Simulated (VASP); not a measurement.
# ZrTiGa5 (P4/mmm) in VASP: single point with r2SCAN

Aim: the single point of ZrTiGa5 with r2SCAN.

Everything below comes from runs of VASP 6.6.1. Logs are shortened: lines on timing, memory, paths and dates and some standing lists are left out, and cuts for length are marked.

### 1 The cell of the first run

It takes space group P4/mmm (No. 123, tetragonal). Conventional cell: a = 4.248 Å, b = 4.248 Å, c = 6.746 Å, α = 90.00°, β = 90.00°, γ = 90.00°. Within 3.3 Å of Ga (site symmetry 2mm) lie 2 Ti at 2.50 Å and 7 Ga at 2.63 to 3.00 Å and 2 Zr at 2.96 Å. Ga (site symmetry 4/mmm) has 8 Ga at 2.96 Å and 4 Zr at 3.00 Å within 3.9 Å. Zr (site symmetry 4/mmm) has 12 Ga at 2.96 to 3.00 Å and 2 Ti at 3.37 Å within 3.9 Å. Ti (site symmetry 4/mmm) has 8 Ga at 2.50 Å and 2 Zr at 3.37 Å within 3.4 Å.

### 2 Single point, r2SCAN

POSCAR

```
ZrTiGa5
1.0
    4.2475720000      0.0000000000      0.0000000000
    0.0000000000      4.2475720000      0.0000000000
    0.0000000000      0.0000000000      6.7461440000
Ga Zr Ti
5 1 1
Direct
    0.0000000000      0.5000000000      0.3048000000
    0.5000000000      0.0000000000      0.3048000000
    0.0000000000      0.5000000000      0.6952000000
    0.5000000000      0.0000000000      0.6952000000
    0.5000000000      0.5000000000      0.0000000000
    0.0000000000      0.0000000000      0.0000000000
    0.0000000000      0.0000000000      0.5000000000
```

INCAR.step1

```
PREC = Accurate ; ENCUT = 520
ISMEAR = -1 ; SIGMA = 0.1
LREAL = False ; LASPH = True
NELM = 100 ; NBANDS = 54
GGA = PE ; ALGO = Normal
EDIFF = 1E-4 ; LWAVE = True
LCHARG = False
```

INCAR.step2

```
PREC = Accurate ; ENCUT = 520
EDIFF = 1E-7 ; ISMEAR = -1
SIGMA = 0.1 ; LREAL = False
LASPH = True ; NELM = 100
ALGO = Normal ; ISIF = 2
LWAVE = False ; LCHARG = False
METAGGA = R2SCAN ; LMIXTAU = True
NBANDS = 54 ; ISTART = 1
```

KPOINTS

```
Automatic mesh
0
Gamma
  8 8 5
```

Potentials or basis: VASP PAW PBE potentials, release 64 (Ga_d, Zr_sv, Ti_sv).

Launch:

```
> cat potpaw_PBE.64/Ga_d/POTCAR potpaw_PBE.64/Zr_sv/POTCAR potpaw_PBE.64/Ti_sv/POTCAR > POTCAR
> cp INCAR.step1 INCAR
> mpirun -np 1 vasp_std > vasp.out
> cp INCAR.step2 INCAR
> mpirun -np 1 vasp_std > vasp.out
```

OUTCAR:

```text
PREC = Accurate
   ENCUT = 520
   EDIFF = 1E-7
   ISMEAR = -1
   LREAL = False
   LASPH = True
   NELM = 100
   ISIF = 2
   METAGGA = R2SCAN
   ISTART = 1

 ion  position               nearest neighbor table
   1  0.000  0.500  0.305-   7 2.50   7 2.50   3 2.63   6 2.96   6 2.96
   2  0.500  0.000  0.305-   7 2.50   7 2.50   4 2.63   6 2.96   6 2.96
   3  0.000  0.500  0.695-   7 2.50   7 2.50   1 2.63   6 2.96   6 2.96
   4  0.500  0.000  0.695-   7 2.50   7 2.50   2 2.63   6 2.96   6 2.96
   5  0.500  0.500  0.000-   6 3.00   6 3.00   6 3.00   6 3.00
   6  0.000  0.000  0.000-   1 2.96   2 2.96   3 2.96   4 2.96   1 2.96   3 2.96   2 2.96   4 2.96
                             5 3.00   5 3.00   5 3.00   5 3.00   7 3.37   7 3.37
   7  0.000  0.000  0.500-   1 2.50   2 2.50   3 2.50   4 2.50   1 2.50   3 2.50   2 2.50   4 2.50
                             6 3.37   6 3.37

  LATTYP: Found a simple tetragonal cell.
 ALAT       =     4.2475720000
 C/A-ratio  =     1.5882353495

  Lattice vectors:

 A1 = (   4.2475720000,   0.0000000000,   0.0000000000)
 A2 = (   0.0000000000,   4.2475720000,   0.0000000000)
 A3 = (   0.0000000000,   0.0000000000,   6.7461440000)

Analysis of symmetry for initial positions (statically):
=====================================================================
 Subroutine PRICEL returns:
 Original cell was already a primitive cell.

 Routine SETGRP: Setting up the symmetry group for a
 simple tetragonal supercell.

 Subroutine GETGRP returns: Found 16 space group operations
 (whereof 16 operations were pure point group operations)
 out of a pool of 16 trial point group operations.

The static configuration has the point symmetry D_4h.

Analysis of symmetry for dynamics (positions and initial velocities):
=====================================================================
 Subroutine PRICEL returns:
 Original cell was already a primitive cell.

 Routine SETGRP: Setting up the symmetry group for a
 simple tetragonal supercell.

 Subroutine GETGRP returns: Found 16 space group operations
 (whereof 16 operations were pure point group operations)
 out of a pool of 16 trial point group operations.

The dynamic configuration has the point symmetry D_4h.

 Subroutine INISYM returns: Found 16 space group operations
 (whereof 16 operations are pure point group operations),
 and found     1 'primitive' translations

----------------------------------------------------------------------------------------

                                     Primitive cell

  volume of cell :     121.7130

  direct lattice vectors                    reciprocal lattice vectors
     4.247572000  0.000000000  0.000000000     0.235428617  0.000000000  0.000000000
     0.000000000  4.247572000  0.000000000     0.000000000  0.235428617  0.000000000
     0.000000000  0.000000000  6.746144000     0.000000000  0.000000000  0.148232828

  length of vectors
     4.247572000  4.247572000  6.746144000     0.235428617  0.235428617  0.148232828

  position of ions in fractional coordinates (direct lattice)
     0.000000000  0.500000000  0.304800000
     0.500000000  0.000000000  0.304800000
     0.000000000  0.500000000  0.695200000
     0.500000000  0.000000000  0.695200000
     0.500000000  0.500000000  0.000000000
     0.000000000  0.000000000  0.000000000
     0.000000000  0.000000000  0.500000000

  ion indices of the primitive-cell ions
   primitive index   ion index
                 1           1
                 2           2
                 3           3
                 4           4
                 5           5
                 6           6
                 7           7

----------------------------------------------------------------------------------------

 KPOINTS: Automatic mesh

Automatic generation of k-mesh.
 Grid dimensions read from file:
 generate k-points for:    8    8    5

 Generating k-lattice:

  Cartesian coordinates                     Fractional coordinates (reciprocal lattice)
     0.029428577  0.000000000  0.000000000     0.125000000  0.000000000  0.000000000
     0.000000000  0.029428577  0.000000000     0.000000000  0.125000000  0.000000000
     0.000000000  0.000000000  0.029646566     0.000000000  0.000000000  0.200000000

  Length of vectors
     0.029428577  0.029428577  0.029646566

  Shift w.r.t. Gamma in fractional coordinates (k-lattice)
     0.000000000  0.000000000  0.000000000

 Subroutine IBZKPT returns following result:
 ===========================================

 Found     45 irreducible k-points:

 Following reciprocal coordinates:
            Coordinates               Weight
  0.000000  0.000000  0.000000      1.000000
  0.125000  0.000000  0.000000      4.000000
  0.250000  0.000000  0.000000      4.000000
  0.375000  0.000000  0.000000      4.000000
  0.500000  0.000000  0.000000      2.000000
  0.125000  0.125000  0.000000      4.000000
[... 16 lines left out ...]
  0.375000  0.125000  0.200000     16.000000
  0.500000  0.125000  0.200000      8.000000
 [... further k-points ...]
   k-points           NKPTS =     45   k-points in BZ     NKDIM =     45   number of bands    NBANDS=     54
   number of dos      NEDOS =    301   number of ions     NIONS =      7
   total plane-waves  NPLWV =  51200
   dimension x,y,z NGX =    32 NGY =   32 NGZ =   50
   dimension x,y,z NGXF=    64 NGYF=   64 NGZF=  100
   ions per type =               5   1   1
   NGX,Y,Z   is equivalent  to a cutoff of  12.52, 12.52, 12.32 a.u.
   NGXF,Y,Z  is equivalent  to a cutoff of  25.05, 25.05, 24.64 a.u.
 SYSTEM =  unknown system
   PREC   = accura    normal or accurate (medium, high low for compatibility)
   ISTART =      1    job   : 0-new  1-cont  2-samecut
   ICHARG =      0    charge: 1-file 2-atom 10-const
   ISPIN  =      1    spin polarized calculation?
   LNONCOLLINEAR =      F non collinear calculations
   LSORBIT =      F    spin-orbit coupling
   LASPH  =      T    aspherical Exc in radial PAW
   ENCUT  =  520.0 eV  38.22 Ry    6.18 a.u.   7.90  7.90 12.54*2*pi/ulx,y,z
   NELM   =    100;   NELMIN=  2; NELMDL=  0     # of ELM steps
   EDIFF  = 0.1E-06   stopping-criterion for ELM
   LREAL  =      F    real-space projection
   EDIFFG = 0.1E-05   stopping-criterion for IOM
   NSW    =      0    number of steps for IOM
   IBRION =     -1    ionic relax: 0-MD 1-quasi-New 2-CG
   NFREE  =      0    steps in history (QN), initial steepest desc. (CG)
   ISIF   =      2    stress and relaxation
   ISYM   =      2    0-nonsym 1-usesym 2-fastsym
   POTIM  = 0.5000    time-step for ionic-motion
   TEBEG  =    0.0;   TEEND  =   0.0 temperature during run
   PSTRESS=    0.0 pullay stress
   NELECT =      89.0000    total number of electrons
   NUPDOWN=      -1.0000    fix difference up-down
   EMIN   =  10.00;   EMAX   =-10.00  energy-range for DOS
   EFERMI =   0.00;   METHOD = LEGACY
   ISMEAR =    -1;   SIGMA  =   0.10  broadening in eV -4-tet -1-fermi 0-gaus
   EFERMI_NEDOS =   21; number of points for ismear=-14 and -15
   IALGO  =     38    algorithm
   IMIX   =      4    mixing-type and parameters
     AMIX     =   0.40;   BMIX     =  1.00
     AMIX_MAG =   1.60;   BMIX_MAG =  1.00
  volume/ion in A,a.u.               =      17.39       117.34
  Fermi-wavevector in a.u.,A,eV,Ry     =   1.474888  2.787135 29.596692  2.175296
  Thomas-Fermi vector in A             =   2.589605
   LORBIT       =      0    0 simple, 1 ext, 2 COOP (PROOUT), +10 PAW based schemes
   METAGGA = R2SCAN    functional components
   LHFCALC =     F    Hartree Fock is set to
   AEXX    =    0.0000 exact exchange contribution
   IVDW    =     0    specifies the selected vdW correction
   LEPSILON=     F    determine dielectric tensor
   LRPA    =     F    only Hartree local field effects (RPA)
 non-spin polarized calculation
  energy-cutoff  :      520.00
  volume of cell :      121.71
 maximum number of plane-waves:      3298
 NGX is ok and might be reduce to    32

 number of electron      88.9999977 magnetization

 Free energy of the ion-electron system (eV)
  ---------------------------------------------------
  ext. energy  EPLUGINS =         0.00000000
  ---------------------------------------------------
  free energy    TOTEN  =       -94.96082480 eV

  energy without entropy =      -94.84771070  energy(sigma->0) =      -94.90426775

 E-fermi :   7.5148     XC(G=0): -12.6256

 val. band max:        7.5091480533   @ k =   0.3750   0.3750   0.2000
 cond. band min:       7.5197052461   @ k =   0.5000   0.3750   0.2000
 fundamental gap:      0.0105571927
 Fermi energy:         7.5148286989

 k-point     1 :       0.0000    0.0000    0.0000
  band No.  band energies     occupation
      1     -51.3520      2.00000
      2     -43.5234      2.00000
      3     -26.7220      2.00000
      4     -26.7220      2.00000
      5     -26.6295      2.00000
      6     -20.8913      2.00000
[... 46 lines left out ...]
     53      11.1259      0.00000
     54      11.8854      0.00000

 k-point     2 :       0.1250    0.0000    0.0000
  band No.  band energies     occupation
      1     -51.3519      2.00000
      2     -43.5232      2.00000
      3     -26.7238      2.00000
      4     -26.7219      2.00000
      5     -26.6291      2.00000
      6     -20.8976      2.00000
[... 46 lines left out ...]
     53      11.4525      0.00000
     54      11.6371      0.00000

 k-point     3 :       0.2500    0.0000    0.0000
  band No.  band energies     occupation
      1     -51.3517      2.00000
      2     -43.5227      2.00000
      3     -26.7283      2.00000
      4     -26.7217      2.00000
      5     -26.6280      2.00000
      6     -20.9128      2.00000
[... 46 lines left out ...]
     53      11.2531      0.00000
     54      11.8754      0.00000
[... 1084 lines left out ...]
 k-point    23 :       0.3750    0.1250    0.2000
  band No.  band energies     occupation
      1     -51.3515      2.00000
      2     -43.5220      2.00000
      3     -26.7327      2.00000
      4     -26.7233      2.00000
      5     -26.6262      2.00000
      6     -20.9270      2.00000
[... 46 lines left out ...]
     53      11.1435      0.00000
     54      11.7800      0.00000

 k-point    24 :       0.5000    0.1250    0.2000
  band No.  band energies     occupation
      1     -51.3514      2.00000
      2     -43.5218      2.00000
      3     -26.7346      2.00000
      4     -26.7232      2.00000
      5     -26.6258      2.00000
      6     -20.9331      2.00000
[... 46 lines left out ...]
     53      11.3705      0.00000
     54      11.9156      0.00000

 [... further k-points ...]

------------------------ aborting loop because EDIFF is reached ----------------------------------------

  FORCE on cell =-STRESS in cart. coord.  units (eV):
  Direction    XX          YY          ZZ          XY          YZ          ZX
  --------------------------------------------------------------------------------------
  -------------------------------------------------------------------------------------
  Total        1.6718346      1.6718346      5.4008822      0.0000000      0.0000000      0.0000000
  in kB       22.0073009     22.0073009     71.0948566      0.0000000      0.0000000      0.0000000
  external PRESSURE =      38.3698194 kB  Pullay stress =       0.0000000 kB

 VOLUME and BASIS-vectors are now :
 -----------------------------------------------------------------------------
  energy-cutoff  :      520.00
  volume of cell :      121.71
      direct lattice vectors                 reciprocal lattice vectors
     4.247572000  0.000000000  0.000000000     0.235428617  0.000000000  0.000000000
     0.000000000  4.247572000  0.000000000     0.000000000  0.235428617  0.000000000
     0.000000000  0.000000000  6.746144000     0.000000000  0.000000000  0.148232828

 POSITION                                       TOTAL-FORCE (eV/Angst)
 -----------------------------------------------------------------------------------
      0.00000      2.12379      2.05622        -0.000000     -0.000000     -1.314044
      2.12379      0.00000      2.05622         0.000000      0.000000     -1.314044
      0.00000      2.12379      4.68992        -0.000000     -0.000000      1.314044
      2.12379      0.00000      4.68992        -0.000000      0.000000      1.314044
      2.12379      2.12379      0.00000        -0.000000      0.000000      0.000000
      0.00000      0.00000      0.00000        -0.000000      0.000000      0.000000
      0.00000      0.00000      3.37307        -0.000000      0.000000      0.000000
 -----------------------------------------------------------------------------------
    total drift:                                0.000000     -0.000000      0.000000

  FREE ENERGIE OF THE ION-ELECTRON SYSTEM (eV)
  ---------------------------------------------------
  free  energy   TOTEN  =       -94.9608247988 eV

  energy  without entropy=      -94.8477107017  energy(sigma->0) =      -94.90426775
```

It took 17 min on 1 thread of Intel Xeon 8259CL, shared host; peak memory 0.41 GiB.

Results:

```yaml
Free_energy: -94.9608 eV
Pressure: 3.8 GPa
Largest_force: 1.314 eV/Å
Band_gap_on_the_k_mesh: zero (an odd number of electrons rules out a gap without spin polarisation)
```

Forces on the atoms (eV/Å):
```
Ga   0.000  0.000 -1.314
Ga   0.000  0.000 -1.314
Ga   0.000  0.000  1.314
Ga   0.000  0.000  1.314
Ga   0.000  0.000  0.000
Zr   0.000  0.000  0.000
Ti   0.000  0.000  0.000
```

Stress tensor (GPa, compression positive):
```
2.20 0.00 0.00
0.00 2.20 0.00
0.00 0.00 7.11
```

Levels at points of the mesh, in eV from the Fermi level:
```tsv
k point	band 42	band 43	band 44	band 45	band 46	band 47
(0.00, 0.00, 0.00)	-2.25	-1.95	-0.90	0.80	1.22	1.63
(0.50, 0.00, 0.00)	-1.95	-0.07	0.10	0.40	0.45	0.81
(0.50, 0.50, 0.00)	-2.88	-2.76	-2.35	0.20	0.55	0.55
```

Caveat: the cell stands under pressure; the PAW data sets were made with another functional, which shifts forces and pressure a little.
